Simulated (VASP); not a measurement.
Set up this calculation in VASP 6.6.1, as the native input.

```
Task                   : single point
Functional             : r2SCAN
Dispersion             : rVV10
Potentials or basis    : VASP PAW PBE potentials, release 64 (F)
Cutoff                 : 580 eV
k mesh                 : 1 × 1 × 1
Occupations            : gaussian, width 0.01 eV
Spin                   : no spin polarisation
Dipole correction      : no
Further INCAR settings : ALGO = Normal; EDIFF = 1e-06; NBANDS = 14
```

F2, in a box:

```xyz
2
Lattice="10.0000 0.0000 0.0000 0.0000 10.5000 0.0000 0.0000 0.0000 11.0000" Properties=species:S:1:pos:R:3 pbc="T T T"
F     5.0000    5.2500    4.8022
F     5.0000    5.2500    6.1978
```

One way to write it, as run:

POSCAR

```
F
1.0
   10.0000000000      0.0000000000      0.0000000000
    0.0000000000     10.5000000000      0.0000000000
    0.0000000000      0.0000000000     11.0000000000
F
2
Direct
    0.5000000000      0.5000000000      0.4365638645
    0.5000000000      0.5000000000      0.5634361355
```

INCAR.step1

```
SYSTEM = F
  ALGO = Normal
  EDIFF = 1E-5
  ENCUT = 580
  GGA = PE
  GGA_COMPAT = .False.
  ISMEAR = 0
  LASPH = .True.
  LCHARG = .False.
  LREAL = .False.
  LWAVE = .True.
  NBANDS = 14
  NELM = 120
  NELMDL = -8
  PREC = Accurate
  SIGMA = 0.01
```

INCAR.step2

```
SYSTEM = F
  ALGO = Normal
  BPARAM = 11.95
  CPARAM = 0.0093
  EDIFF = 1E-6
  ENCUT = 580
  GGA_COMPAT = .False.
  ISIF = 2
  ISMEAR = 0
  ISTART = 1
  IVDW_NL = 2
  LASPH = .True.
  LCHARG = .False.
  LMIXTAU = .True.
  LREAL = .False.
  LUSE_VDW = .True.
  LWAVE = .False.
  METAGGA = R2SCAN
  NBANDS = 14
  NELM = 120
  PREC = Accurate
  SIGMA = 0.01
```

KPOINTS

```
k-points
0
Gamma
  1 1 1
  0 0 0
```

Potentials or basis: VASP PAW PBE potentials, release 64 (F).

Launch:

```console
$ cat potpaw_PBE.64/F/POTCAR > POTCAR
$ cp INCAR.step1 INCAR
$ mpirun -np 1 vasp_gam > vasp.out
$ cp INCAR.step2 INCAR
$ mpirun -np 1 vasp_gam > vasp.out
```

Results of the run:

```json
{"Largest force": "0.573 eV/Å", "Gap between the frontier levels": "4.68 eV"}
```

Caveat: the PAW data sets were made with another functional, which shifts forces and pressure a little.

It took 24 min on 1 thread of Intel Xeon 8259CL (shared host), peak memory 3.2 GiB.
